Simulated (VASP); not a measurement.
# Pd (I4/mmm) in VASP: single point with revPBE

Aim: the single point of Pd with revPBE.

All numbers are computed with VASP 6.6.1; they aren't measurements. Logs are shortened: lines on timing, memory, paths and dates and some standing lists are left out, and cuts for length are marked.

## 1. The cell of the first run

The structure is tetragonal, space group I4/mmm (No. 139). The conventional cell has a = 2.810 Å, b = 2.810 Å, c = 3.964 Å, α = 90.00°, β = 90.00°, γ = 90.00°. Within 3.7 Å of Pd (site symmetry 4/mmm) lie 12 Pd at 2.81 Å.

## 2. Single point, revPBE, collinear spin

File INCAR:

```
SYSTEM = Pd
  PREC = Accurate
  ENCUT = 500
  EDIFF = 1E-6
  ISMEAR = -1
  SIGMA = 0.1
  LREAL = .False.
  LASPH = .True.
  NELM = 200
  ALGO = Normal
  ISIF = 2
  LWAVE = .False.
  LCHARG = .False.
  ISPIN = 2
  MAGMOM = 0.277 0.277
  LORBIT = 11
  LMAXMIX = 4
  GGA = RE
  NBANDS = 21
  GGA_COMPAT = .False.
```

File KPOINTS:

```
regular mesh
0
Gamma
  6 6 4
  0 0 0
```

File POSCAR:

```
Pd
1.0
    2.8095391160      0.0000000000      0.0000000000
    0.0000000000      2.8095391160      0.0000000000
    0.0000000000      0.0000000000      3.9643475213
Pd
2
Direct
    1.0000000000      0.0000000000      0.0000000000
    0.5000000000      0.5000000000      0.5000000000
```

Potentials or basis: VASP PAW PBE potentials, release 64 (Pd).

Launch:

```
$ cat potpaw_PBE.64/Pd/POTCAR > POTCAR
$ mpirun -np 1 vasp_std > vasp.out
```

OUTCAR:

```text
SYSTEM = Pd
   PREC = Accurate
   ENCUT = 500
   EDIFF = 1E-6
   ISMEAR = -1
   LREAL = .False.
   LASPH = .True.
   NELM = 200
   ISIF = 2
   ISPIN = 2
   LORBIT = 11
   GGA = RE

 ion  position               nearest neighbor table
   1  0.000  0.000  0.000-   2 2.81   2 2.81   2 2.81   2 2.81   2 2.81   2 2.81   2 2.81   2 2.81

   2  0.500  0.500  0.500-   1 2.81   1 2.81   1 2.81   1 2.81   1 2.81   1 2.81   1 2.81   1 2.81

  LATTYP: Found a simple tetragonal cell.
 ALAT       =     2.8095391160
 C/A-ratio  =     1.4110312609

  Lattice vectors:

 A1 = (   2.8095391160,   0.0000000000,   0.0000000000)
 A2 = (   0.0000000000,   2.8095391160,   0.0000000000)
 A3 = (   0.0000000000,   0.0000000000,   3.9643475213)

Analysis of symmetry for initial positions (statically):
=====================================================================
 Subroutine PRICEL returns following result:

  LATTYP: Found a body centered tetragonal cell.
 ALAT       =     2.8095391160
 C/A-ratio  =     1.4110312609

  Lattice vectors:

 A1 = (  -1.4047695580,  -1.4047695580,  -1.9821737606)
 A2 = (   1.4047695580,   1.4047695580,  -1.9821737606)
 A3 = (   1.4047695580,  -1.4047695580,   1.9821737606)

   2 primitive cells build up your supercell.

 Routine SETGRP: Setting up the symmetry group for a
 simple tetragonal supercell.

 Subroutine GETGRP returns: Found 16 space group operations
 (whereof 16 operations were pure point group operations)
 out of a pool of 16 trial point group operations.

The static configuration has the point symmetry D_4h.

Analysis of symmetry for dynamics (positions and initial velocities):
=====================================================================
 Subroutine PRICEL returns following result:

  LATTYP: Found a body centered tetragonal cell.
 ALAT       =     2.8095391160
 C/A-ratio  =     1.4110312609

  Lattice vectors:

 A1 = (  -1.4047695580,  -1.4047695580,  -1.9821737606)
 A2 = (   1.4047695580,   1.4047695580,  -1.9821737606)
 A3 = (   1.4047695580,  -1.4047695580,   1.9821737606)

   2 primitive cells build up your supercell.

 Routine SETGRP: Setting up the symmetry group for a
 simple tetragonal supercell.

 Subroutine GETGRP returns: Found 16 space group operations
 (whereof 16 operations were pure point group operations)
 out of a pool of 16 trial point group operations.

The dynamic configuration has the point symmetry D_4h.

Analysis of structural, dynamic, and magnetic symmetry:
=====================================================================
 Subroutine PRICEL returns following result:

  LATTYP: Found a body centered tetragonal cell.
 ALAT       =     2.8095391160
 C/A-ratio  =     1.4110312609

  Lattice vectors:

 A1 = (  -1.4047695580,  -1.4047695580,  -1.9821737606)
 A2 = (   1.4047695580,   1.4047695580,  -1.9821737606)
 A3 = (   1.4047695580,  -1.4047695580,   1.9821737606)

   2 primitive cells build up your supercell.

 Routine SETGRP: Setting up the symmetry group for a
 simple tetragonal supercell.

 Subroutine GETGRP returns: Found 16 space group operations
 (whereof 16 operations were pure point group operations)
 out of a pool of 16 trial point group operations.

The overall configuration has the point symmetry D_4h.

 Subroutine INISYM returns: Found 16 space group operations
 (whereof 16 operations are pure point group operations),
 and found     2 'primitive' translations

----------------------------------------------------------------------------------------

                                     Primitive cell

  volume of cell :      15.6463

  direct lattice vectors                    reciprocal lattice vectors
    -1.404769558 -1.404769558 -1.982173761     0.000000000 -0.355930264 -0.252248319
     1.404769558  1.404769558 -1.982173761     0.355930264  0.000000000 -0.252248319
     1.404769558 -1.404769558  1.982173761     0.355930264 -0.355930264  0.000000000

  length of vectors
     2.806379846  2.806379846  2.806379846     0.436251725  0.436251725  0.503361407

  position of ions in fractional coordinates (direct lattice)
     0.000000000  0.000000000  0.000000000

  ion indices of the primitive-cell ions
   primitive index   ion index
                 1           1

----------------------------------------------------------------------------------------

 KPOINTS: regular mesh

Automatic generation of k-mesh.
 Grid dimensions read from file:
 generate k-points for:    6    6    4

 Generating k-lattice:

  Cartesian coordinates                     Fractional coordinates (reciprocal lattice)
     0.059321711  0.000000000  0.000000000     0.166666667  0.000000000  0.000000000
     0.000000000  0.059321711  0.000000000     0.000000000  0.166666667  0.000000000
     0.000000000  0.000000000  0.063062080     0.000000000  0.000000000  0.250000000

  Length of vectors
     0.059321711  0.059321711  0.063062080

  Shift w.r.t. Gamma in fractional coordinates (k-lattice)
     0.000000000  0.000000000  0.000000000

 Subroutine IBZKPT returns following result:
 ===========================================

 Found     30 irreducible k-points:

 Following reciprocal coordinates:
            Coordinates               Weight
  0.000000  0.000000  0.000000      1.000000
  0.166667  0.000000  0.000000      4.000000
  0.333333  0.000000  0.000000      4.000000
  0.500000  0.000000  0.000000      2.000000
  0.166667  0.166667  0.000000      4.000000
  0.333333  0.166667  0.000000      8.000000
[... 16 lines left out ...]
  0.333333  0.000000  0.500000      4.000000
  0.500000  0.000000  0.500000      2.000000
 [... further k-points ...]
   k-points           NKPTS =     30   k-points in BZ     NKDIM =     30   number of bands    NBANDS=     21
   number of dos      NEDOS =    301   number of ions     NIONS =      2
   total plane-waves  NPLWV =  12000
   dimension x,y,z NGX =    20 NGY =   20 NGZ =   30
   dimension x,y,z NGXF=    40 NGYF=   40 NGZF=   60
   ions per type =               2
   NGX,Y,Z   is equivalent  to a cutoff of  11.83, 11.83, 12.58 a.u.
   NGXF,Y,Z  is equivalent  to a cutoff of  23.67, 23.67, 25.16 a.u.
 SYSTEM =  Pd
   PREC   = accura    normal or accurate (medium, high low for compatibility)
   ISTART =      0    job   : 0-new  1-cont  2-samecut
   ICHARG =      2    charge: 1-file 2-atom 10-const
   ISPIN  =      2    spin polarized calculation?
   LNONCOLLINEAR =      F non collinear calculations
   LSORBIT =      F    spin-orbit coupling
   LASPH  =      T    aspherical Exc in radial PAW
   ENCUT  =  500.0 eV  36.75 Ry    6.06 a.u.   5.12  5.12  7.23*2*pi/ulx,y,z
   NELM   =    200;   NELMIN=  2; NELMDL= -5     # of ELM steps
   EDIFF  = 0.1E-05   stopping-criterion for ELM
   LREAL  =      F    real-space projection
   EDIFFG = 0.1E-04   stopping-criterion for IOM
   NSW    =      0    number of steps for IOM
   IBRION =     -1    ionic relax: 0-MD 1-quasi-New 2-CG
   NFREE  =      0    steps in history (QN), initial steepest desc. (CG)
   ISIF   =      2    stress and relaxation
   ISYM   =      2    0-nonsym 1-usesym 2-fastsym
   POTIM  = 0.5000    time-step for ionic-motion
   TEBEG  =    0.0;   TEEND  =   0.0 temperature during run
   PSTRESS=    0.0 pullay stress
   NELECT =      20.0000    total number of electrons
   NUPDOWN=      -1.0000    fix difference up-down
   EMIN   =  10.00;   EMAX   =-10.00  energy-range for DOS
   EFERMI =   0.00;   METHOD = LEGACY
   ISMEAR =    -1;   SIGMA  =   0.10  broadening in eV -4-tet -1-fermi 0-gaus
   EFERMI_NEDOS =   21; number of points for ismear=-14 and -15
   IALGO  =     38    algorithm
   IMIX   =      4    mixing-type and parameters
     AMIX     =   0.40;   BMIX     =  1.00
     AMIX_MAG =   1.60;   BMIX_MAG =  1.00
  volume/ion in A,a.u.               =      15.65       105.59
  Fermi-wavevector in a.u.,A,eV,Ry     =   1.410168  2.664831 27.056191  1.988574
  Thomas-Fermi vector in A             =   2.532149
   LORBIT       =     11    0 simple, 1 ext, 2 COOP (PROOUT), +10 PAW based schemes
   GGA     = RE    functional components
   LHFCALC =     F    Hartree Fock is set to
   AEXX    =    0.0000 exact exchange contribution
   IVDW    =     0    specifies the selected vdW correction
   LEPSILON=     F    determine dielectric tensor
   LRPA    =     F    only Hartree local field effects (RPA)
 spin polarized calculation
  energy-cutoff  :      500.00
  volume of cell :       31.29
 maximum number of plane-waves:       830
   NGX = 11   NGY = 11   NGZ = 15

 number of electron      19.9999998 magnetization      -0.0027737

 number of electron      19.9999998 magnetization       0.0014863

 Free energy of the ion-electron system (eV)
  ---------------------------------------------------
  ext. energy  EPLUGINS =         0.00000000
  ---------------------------------------------------
  free energy    TOTEN  =        -9.55511024 eV

  energy without entropy =       -9.41748998  energy(sigma->0) =       -9.48630011

 E-fermi :   8.9036     XC(G=0): -12.7426

 val. band max:        8.8647652005   @ k =   0.5000   0.3333   0.0000
 cond. band min:       8.9280858621   @ k =   0.5000   0.3333   0.2500
 fundamental gap:      0.0633206616
 Fermi energy:         8.9035895727

 spin component 1

 k-point     1 :       0.0000    0.0000    0.0000
  band No.  band energies     occupation
      1       2.2370      1.00000
      2       3.9867      1.00000
      3       4.2552      1.00000
      4       6.2994      1.00000
      5       6.2994      1.00000
      6       6.3298      1.00000
[... 565 lines left out ...]
     20      29.4880      0.00000
     21      35.2661      0.00000

 [... further k-points ...]

 spin component 2

 k-point     1 :       0.0000    0.0000    0.0000
  band No.  band energies     occupation
      1       2.2371      1.00000
      2       3.9870      1.00000
      3       4.2557      1.00000
      4       6.2999      1.00000
      5       6.2999      1.00000
      6       6.3303      1.00000
[... 565 lines left out ...]
     20      29.4881      0.00000
     21      35.2656      0.00000

 [... further k-points ...]

------------------------ aborting loop because EDIFF is reached ----------------------------------------

  FORCE on cell =-STRESS in cart. coord.  units (eV):
  Direction    XX          YY          ZZ          XY          YZ          ZX
  --------------------------------------------------------------------------------------
  -------------------------------------------------------------------------------------
  Total        0.0711415      0.0711415     -0.1487515      0.0000000      0.0000000     -0.0000000
  in kB        3.6424331      3.6424331     -7.6160566      0.0000000      0.0000000     -0.0000000
  external PRESSURE =      -0.1103968 kB  Pullay stress =       0.0000000 kB

 VOLUME and BASIS-vectors are now :
 -----------------------------------------------------------------------------
  energy-cutoff  :      500.00
  volume of cell :       31.29
      direct lattice vectors                 reciprocal lattice vectors
     2.809539116  0.000000000  0.000000000     0.355930264  0.000000000  0.000000000
     0.000000000  2.809539116  0.000000000     0.000000000  0.355930264  0.000000000
     0.000000000  0.000000000  3.964347521     0.000000000  0.000000000  0.252248319

 POSITION                                       TOTAL-FORCE (eV/Angst)
 -----------------------------------------------------------------------------------
      0.00000      0.00000      0.00000         0.000000      0.000000      0.000000
      1.40477      1.40477      1.98217        -0.000000     -0.000000      0.000000
 -----------------------------------------------------------------------------------
    total drift:                               -0.000000      0.000000      0.000000

  FREE ENERGIE OF THE ION-ELECTRON SYSTEM (eV)
  ---------------------------------------------------
  free  energy   TOTEN  =        -9.5551102394 eV

  energy  without entropy=       -9.4174899835  energy(sigma->0) =       -9.48630011

 total charge

# of ion       s       p       d       tot
------------------------------------------
    1        0.469   0.418   8.441   9.328
    2        0.469   0.418   8.441   9.328
--------------------------------------------------
tot          0.938   0.837  16.882  18.657

 magnetization (x)

# of ion       s       p       d       tot
------------------------------------------
    1       -0.000   0.000   0.001   0.001
    2       -0.000   0.000   0.001   0.001
--------------------------------------------------
tot         -0.000   0.000   0.001   0.001
```

It took 30 s on 1 thread of Intel Xeon 8481C, shared host; peak memory 0.16 GiB.

Results:

- Free energy: -9.5551 eV
- Pressure: 0.0 GPa
- Band gap on the k mesh: zero (filled and empty bands overlap)
- Net moment: 0.00 μB per cell
- Valence electrons inside the program's atomic spheres: Pd 9.33

Stress tensor (GPa, compression positive):
```
 0.36  0.00  0.00
 0.00  0.36  0.00
 0.00  0.00 -0.76
```

Levels at points of the mesh, in eV from the Fermi level:
Spin up:
```
           k point  band 7  band 8  band 9  band 10  band 11  band 12  band 13  band 14
(0.00, 0.00, 0.00)   -1.15   -1.13   -0.08     0.23     0.23     3.41    10.23    12.89
(0.50, 0.00, 0.00)   -1.73   -1.73   -1.18    -1.18     2.18     2.18    12.20    12.20
(0.50, 0.50, 0.00)    0.23    0.23    0.23     0.23     3.37     3.37    10.17    10.17
(0.00, 0.00, 0.50)   -1.44   -1.44   -1.44    -1.44    -0.64    -0.64    17.53    17.53
(0.50, 0.00, 0.50)   -0.06   -0.06   -0.05    -0.05     1.16     1.16     6.88     6.88
(0.50, 0.50, 0.50)   -1.22   -1.22    0.23     0.23     8.60     8.60     8.60     8.60
```
Spin down:
```csv
k point,band 7,band 8,band 9,band 10,band 11,band 12,band 13,band 14
"(0.00, 0.00, 0.00)",-1.15,-1.13,-0.08,0.23,0.23,3.41,10.23,12.89
"(0.50, 0.00, 0.00)",-1.73,-1.73,-1.18,-1.18,2.18,2.18,12.20,12.20
"(0.50, 0.50, 0.00)",0.23,0.23,0.24,0.24,3.37,3.37,10.17,10.17
"(0.00, 0.00, 0.50)",-1.44,-1.44,-1.44,-1.44,-0.64,-0.64,17.53,17.53
"(0.50, 0.00, 0.50)",-0.06,-0.06,-0.05,-0.05,1.16,1.16,6.88,6.88
"(0.50, 0.50, 0.50)",-1.22,-1.22,0.23,0.23,8.60,8.60,8.60,8.60
```

Caveat: the k points lie up to 0.40 Å⁻¹ apart, too coarse for converged energies and pressures of a metal; the PAW data sets were made with another functional, which shifts forces and pressure a little.

The gap in the log of VASP goes by the Fermi energy; the results here count the filled bands.